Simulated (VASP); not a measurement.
# Pd (I4/mmm) in VASP: notebook

The runs below take Pd through electric field gradients, with PBE.

Program: VASP 6.6.1. These are calculated values, not measurements. Logs are shortened: lines on timing, memory, paths and dates and some standing lists are left out, and cuts for length are marked.

**1. The cell of the first run**

It takes space group I4/mmm (No. 139, tetragonal). The conventional cell has a = 2.806 Å, b = 2.806 Å, c = 3.890 Å, α = 90.00°, β = 90.00°, γ = 90.00°. Pd (site symmetry 4/mmm) has 12 Pd at 2.78 to 2.81 Å within 3.7 Å.

**2. Electric field gradients, PBE (equal xx and yy strain of +2 %)**

INCAR

```
  ALGO = Normal
  EDIFF = 1E-8
  ENCUT = 520
  GGA = PE
  ISIF = 2
  ISMEAR = -1
  LASPH = True
  LCHARG = False
  LEFG = True
  LREAL = False
  LWAVE = False
  NBANDS = 11
  NELM = 60
  PREC = Accurate
  SIGMA = 0.05
```

KPOINTS

```
k-points
0
Gamma
  18 18 18
```

POSCAR

```
Pd
1.0
    0.0000000000      1.9837980000      1.9449000000
    1.9837980000      0.0000000000      1.9449000000
    1.9837980000      1.9837980000      0.0000000000
Pd
1
Direct
    0.0000000000      0.0000000000      0.0000000000
```

Potentials or basis: VASP PAW PBE potentials, release 64 (Pd).

On the command line:

```console
$ cat potpaw_PBE.64/Pd/POTCAR > POTCAR
$ mpirun -np 1 vasp_std > vasp.out
```

OUTCAR:

```text
EDIFF = 1E-8
   ENCUT = 520
   GGA = PE
   ISIF = 2
   ISMEAR = -1
   LASPH = True
   LREAL = False
   NELM = 60
   PREC = Accurate

 ion  position               nearest neighbor table
   1  0.000  0.000  0.000-

  LATTYP: Found a body centered tetragonal cell.
 ALAT       =     2.8055140366
 C/A-ratio  =     1.3864838847

  Lattice vectors:

 A1 = (   0.0000000000,  -1.9837980000,  -1.9449000000)
 A2 = (   0.0000000000,   1.9837980000,  -1.9449000000)
 A3 = (   1.9837980000,   0.0000000000,   1.9449000000)

Analysis of symmetry for initial positions (statically):
=====================================================================
 Subroutine PRICEL returns:
 Original cell was already a primitive cell.

 Routine SETGRP: Setting up the symmetry group for a
 body centered tetragonal supercell.

 Subroutine GETGRP returns: Found 16 space group operations
 (whereof 16 operations were pure point group operations)
 out of a pool of 16 trial point group operations.

The static configuration has the point symmetry D_4h.

Analysis of symmetry for dynamics (positions and initial velocities):
=====================================================================
 Subroutine PRICEL returns:
 Original cell was already a primitive cell.

 Routine SETGRP: Setting up the symmetry group for a
 body centered tetragonal supercell.

 Subroutine GETGRP returns: Found 16 space group operations
 (whereof 16 operations were pure point group operations)
 out of a pool of 16 trial point group operations.

The dynamic configuration has the point symmetry D_4h.

 Subroutine INISYM returns: Found 16 space group operations
 (whereof 16 operations are pure point group operations),
 and found     1 'primitive' translations

----------------------------------------------------------------------------------------

                                     Primitive cell

  volume of cell :      15.3081

  direct lattice vectors                    reciprocal lattice vectors
     0.000000000  1.983798000  1.944900000    -0.252041791  0.252041791  0.257082626
     1.983798000  0.000000000  1.944900000     0.252041791 -0.252041791  0.257082626
     1.983798000  1.983798000  0.000000000     0.252041791  0.252041791 -0.257082626

  length of vectors
     2.778145157  2.778145157  2.805514037     0.439478788  0.439478788  0.439478788

  position of ions in fractional coordinates (direct lattice)
     0.000000000  0.000000000  0.000000000

  ion indices of the primitive-cell ions
   primitive index   ion index
                 1           1

----------------------------------------------------------------------------------------

 KPOINTS: k-points

Automatic generation of k-mesh.
 Grid dimensions read from file:
 generate k-points for:   18   18   18

 Generating k-lattice:

  Cartesian coordinates                     Fractional coordinates (reciprocal lattice)
    -0.014002322  0.014002322  0.014282368     0.055555556  0.000000000  0.000000000
     0.014002322 -0.014002322  0.014282368     0.000000000  0.055555556  0.000000000
     0.014002322  0.014002322 -0.014282368    -0.000000000 -0.000000000  0.055555556

  Length of vectors
     0.024415488  0.024415488  0.024415488

  Shift w.r.t. Gamma in fractional coordinates (k-lattice)
     0.000000000  0.000000000  0.000000000

 Subroutine IBZKPT returns following result:
 ===========================================

 Found    480 irreducible k-points:

 Following reciprocal coordinates:
            Coordinates               Weight
  0.000000  0.000000  0.000000      1.000000
  0.055556  0.000000  0.000000      8.000000
  0.111111  0.000000  0.000000      8.000000
  0.166667  0.000000  0.000000      8.000000
  0.222222  0.000000  0.000000      8.000000
  0.277778 -0.000000  0.000000      8.000000
[... 16 lines left out ...]
 -0.277778  0.055556  0.000000      8.000000
 -0.222222  0.055556  0.000000      8.000000
 [... further k-points ...]
   k-points           NKPTS =    480   k-points in BZ     NKDIM =    480   number of bands    NBANDS=     11
   number of dos      NEDOS =    301   number of ions     NIONS =      1
   total plane-waves  NPLWV =  13824
   dimension x,y,z NGX =    24 NGY =   24 NGZ =   24
   dimension x,y,z NGXF=    48 NGYF=   48 NGZF=   48
   ions per type =               1
   NGX,Y,Z   is equivalent  to a cutoff of  14.36, 14.36, 14.22 a.u.
   NGXF,Y,Z  is equivalent  to a cutoff of  28.72, 28.72, 28.44 a.u.
 SYSTEM =  unknown system
   PREC   = accura    normal or accurate (medium, high low for compatibility)
   ISTART =      0    job   : 0-new  1-cont  2-samecut
   ICHARG =      2    charge: 1-file 2-atom 10-const
   ISPIN  =      1    spin polarized calculation?
   LNONCOLLINEAR =      F non collinear calculations
   LSORBIT =      F    spin-orbit coupling
   LASPH  =      T    aspherical Exc in radial PAW
   ENCUT  =  520.0 eV  38.22 Ry    6.18 a.u.   5.17  5.17  5.22*2*pi/ulx,y,z
   NELM   =     60;   NELMIN=  2; NELMDL= -5     # of ELM steps
   EDIFF  = 0.1E-07   stopping-criterion for ELM
   LREAL  =      F    real-space projection
   EDIFFG = 0.1E-06   stopping-criterion for IOM
   NSW    =      0    number of steps for IOM
   IBRION =     -1    ionic relax: 0-MD 1-quasi-New 2-CG
   NFREE  =      0    steps in history (QN), initial steepest desc. (CG)
   ISIF   =      2    stress and relaxation
   ISYM   =      2    0-nonsym 1-usesym 2-fastsym
   POTIM  = 0.5000    time-step for ionic-motion
   TEBEG  =    0.0;   TEEND  =   0.0 temperature during run
   PSTRESS=    0.0 pullay stress
   NELECT =      10.0000    total number of electrons
   NUPDOWN=      -1.0000    fix difference up-down
   EMIN   =  10.00;   EMAX   =-10.00  energy-range for DOS
   EFERMI =   0.00;   METHOD = LEGACY
   ISMEAR =    -1;   SIGMA  =   0.05  broadening in eV -4-tet -1-fermi 0-gaus
   EFERMI_NEDOS =   21; number of points for ismear=-14 and -15
   IALGO  =     38    algorithm
   IMIX   =      4    mixing-type and parameters
     AMIX     =   0.40;   BMIX     =  1.00
     AMIX_MAG =   1.60;   BMIX_MAG =  1.00
  volume/ion in A,a.u.               =      15.31       103.30
  Fermi-wavevector in a.u.,A,eV,Ry     =   1.420477  2.684312 27.453210  2.017754
  Thomas-Fermi vector in A             =   2.541388
   LORBIT       =      0    0 simple, 1 ext, 2 COOP (PROOUT), +10 PAW based schemes
   GGA     = PE    functional components
[... 5 lines left out ...]
 non-spin polarized calculation
  energy-cutoff  :      520.00
  volume of cell :       15.31
 maximum number of plane-waves:       428
 NGX is ok and might be reduce to    24

 number of electron      10.0000000 magnetization

 number of electron       9.9999999 magnetization

 Free energy of the ion-electron system (eV)
  ---------------------------------------------------
  ext. energy  EPLUGINS =         0.00000000
  ---------------------------------------------------
  free energy    TOTEN  =        -5.22910568 eV

  energy without entropy =       -5.21013849  energy(sigma->0) =       -5.21962209

 E-fermi :   9.1663     XC(G=0): -12.9542

 val. band max:        9.1634696875   @ k =  -0.3333   0.1667   0.3889
 cond. band min:       9.1668164364   @ k =  -0.4444   0.0000   0.3333
 fundamental gap:      0.0033467489
 Fermi energy:         9.1662671551

 k-point     1 :       0.0000    0.0000    0.0000
  band No.  band energies     occupation
      1       2.3131      2.00000
      2       6.4370      2.00000
      3       6.4370      2.00000
      4       6.6104      2.00000
      5       7.9173      2.00000
      6       8.0952      2.00000
      7      26.3434      0.00000
      8      30.7558      0.00000
      9      30.7558      0.00000
     10      31.2003      0.00000
     11      35.4855      0.00000

 k-point     2 :       0.0556    0.0000    0.0000
  band No.  band energies     occupation
      1       2.4219      2.00000
      2       6.4205      2.00000
      3       6.4741      2.00000
      4       6.6263      2.00000
      5       7.9022      2.00000
      6       8.0752      2.00000
      7      26.4507      0.00000
      8      30.1146      0.00000
      9      30.8739      0.00000
     10      31.1954      0.00000
     11      35.5903      0.00000

 k-point     3 :       0.1111    0.0000    0.0000
  band No.  band energies     occupation
      1       2.7370      2.00000
      2       6.3492      2.00000
      3       6.5700      2.00000
      4       6.7014      2.00000
      5       7.8740      2.00000
      6       8.0307      2.00000
      7      26.6671      0.00000
      8      28.6175      0.00000
      9      31.2075      0.00000
     10      31.4968      0.00000
     11      36.0381      0.00000

 k-point     4 :       0.1667    0.0000    0.0000
  band No.  band energies     occupation
      1       3.2142      2.00000
      2       6.2706      2.00000
      3       6.6730      2.00000
      4       6.8054      2.00000
      5       7.8870      2.00000
      6       8.0105      2.00000
      7      26.1702      0.00000
      8      27.5746      0.00000
      9      31.6857      0.00000
     10      31.9537      0.00000
     11      34.9886      0.00000

 k-point     5 :       0.2222    0.0000    0.0000
  band No.  band energies     occupation
      1       3.7425      2.00000
      2       6.3244      2.00000
      3       6.7100      2.00000
      4       6.8580      2.00000
      5       8.0139      2.00000
      6       8.0882      2.00000
      7      24.3902      0.00000
      8      27.4374      0.00000
      9      32.1311      0.00000
     10      32.3618      0.00000
     11      34.5077      0.00000
[... 211 lines left out ...]
 k-point    21 :      -0.3889    0.0556    0.0000
  band No.  band energies     occupation
      1       4.2828      2.00000
      2       6.4863      2.00000
      3       6.5538      2.00000
      4       8.2935      2.00000
      5       8.8417      1.99697
      6       9.8338      0.00000
      7      17.8983      0.00000
      8      26.0418      0.00000
      9      29.5640      0.00000
     10      30.5627      0.00000
     11      35.5738      0.00000

 k-point    22 :      -0.3333    0.0556    0.0000
  band No.  band energies     occupation
      1       4.3241      2.00000
      2       6.5755      2.00000
      3       6.6521      2.00000
      4       7.5859      2.00000
      5       8.5131      2.00000
      6       9.1809      0.85435
      7      19.7491      0.00000
      8      26.4504      0.00000
      9      29.9538      0.00000
     10      31.7198      0.00000
     11      34.9428      0.00000

 k-point    23 :      -0.2778    0.0556    0.0000
  band No.  band energies     occupation
      1       4.2698      2.00000
      2       6.6826      2.00000
      3       6.6923      2.00000
      4       6.8643      2.00000
      5       8.1609      2.00000
      6       8.7422      1.99959
      7      21.7792      0.00000
      8      26.9379      0.00000
      9      30.5084      0.00000
     10      33.1545      0.00000
     11      33.9932      0.00000

 k-point    24 :      -0.2222    0.0556    0.0000
  band No.  band energies     occupation
      1       3.9783      2.00000
      2       6.2815      2.00000
      3       6.7620      2.00000
      4       6.8762      2.00000
      5       7.8680      2.00000
      6       8.4190      2.00000
      7      23.8284      0.00000
      8      27.3293      0.00000
      9      31.0032      0.00000
     10      33.3368      0.00000
     11      33.5384      0.00000

 [... further k-points ...]
[... 5 lines left out ...]
  --------------------------------------------------------------------------------------
  -------------------------------------------------------------------------------------
  Total       -0.0427893     -0.0427893      0.0471234      0.0000000     -0.0000000      0.0000000
  in kB       -4.4784049     -4.4784049      4.9320183      0.0000000     -0.0000000      0.0000000
  external PRESSURE =      -1.3415971 kB  Pullay stress =       0.0000000 kB

 VOLUME and BASIS-vectors are now :
 -----------------------------------------------------------------------------
  energy-cutoff  :      520.00
  volume of cell :       15.31
      direct lattice vectors                 reciprocal lattice vectors
     0.000000000  1.983798000  1.944900000    -0.252041791  0.252041791  0.257082626
     1.983798000  0.000000000  1.944900000     0.252041791 -0.252041791  0.257082626
     1.983798000  1.983798000  0.000000000     0.252041791  0.252041791 -0.257082626

 POSITION                                       TOTAL-FORCE (eV/Angst)
 -----------------------------------------------------------------------------------
      0.00000      0.00000      0.00000         0.000000     -0.000000      0.000000
 -----------------------------------------------------------------------------------
    total drift:                               -0.000000      0.000000     -0.000000

  FREE ENERGIE OF THE ION-ELECTRON SYSTEM (eV)
  ---------------------------------------------------
  free  energy   TOTEN  =        -5.2291056809 eV

  energy  without entropy=       -5.2101384908  energy(sigma->0) =       -5.21962209

 Electric field gradients (V/A^2)
---------------------------------------------------------------------
 ion       V_xx      V_yy      V_zz      V_xy      V_xz      V_yz
---------------------------------------------------------------------
   1      -1.304    -1.304     2.608     0.000    -0.000    -0.000
---------------------------------------------------------------------

 Electric field gradients after diagonalization (V/A^2)
 (convention: |V_zz| > |V_xx| > |V_yy|)
----------------------------------------------------------------------
 ion       V_xx      V_yy      V_zz     asymmetry (V_yy - V_xx)/ V_zz
----------------------------------------------------------------------
   1      -1.304    -1.304     2.608       0.000
----------------------------------------------------------------------

           NMR quadrupolar parameters

 Cq : quadrupolar parameter    Cq=e*Q*V_zz/h
 eta: asymmetry parameters     (V_yy - V_xx)/ V_zz
 Q  : nuclear electric quadrupole moment in mb (millibarn)
----------------------------------------------------------------------
 ion       Cq(MHz)       eta       Q (mb)
----------------------------------------------------------------------
   1       0.006       0.000       1.000
----------------------------------------------------------------------
```

Run time: 92 s. Hardware: 1 thread of Intel Xeon Platinum 8259CL at 2.50GHz (Skylake/Cascade Lake), shared host; peak memory 0.21 GiB.

Results:

- Free energy: -5.2291 eV
- Pressure: -0.1 GPa
- Band gap on the k mesh: zero (bands 5 and 6 overlap by 1.51 eV)
- Largest electric field gradient by atom: Pd +2.6 V/Å²

Stress tensor (GPa, compression positive):
```
-0.45  0.00  0.00
 0.00 -0.45  0.00
 0.00  0.00  0.49
```

Electric field gradients, principal values (V/Å²):
```tsv
atom	least	middle	greatest (by size)
1 Pd	-1.304	-1.304	2.608
```

Caveat: the cell differs from its parent crystal (equal xx and yy strain of +2 %); without QUAD_EFG the Cq values of the log hold for a quadrupole moment of 1 mb, not for the nuclei.

(Continued in part 2 of 2.)
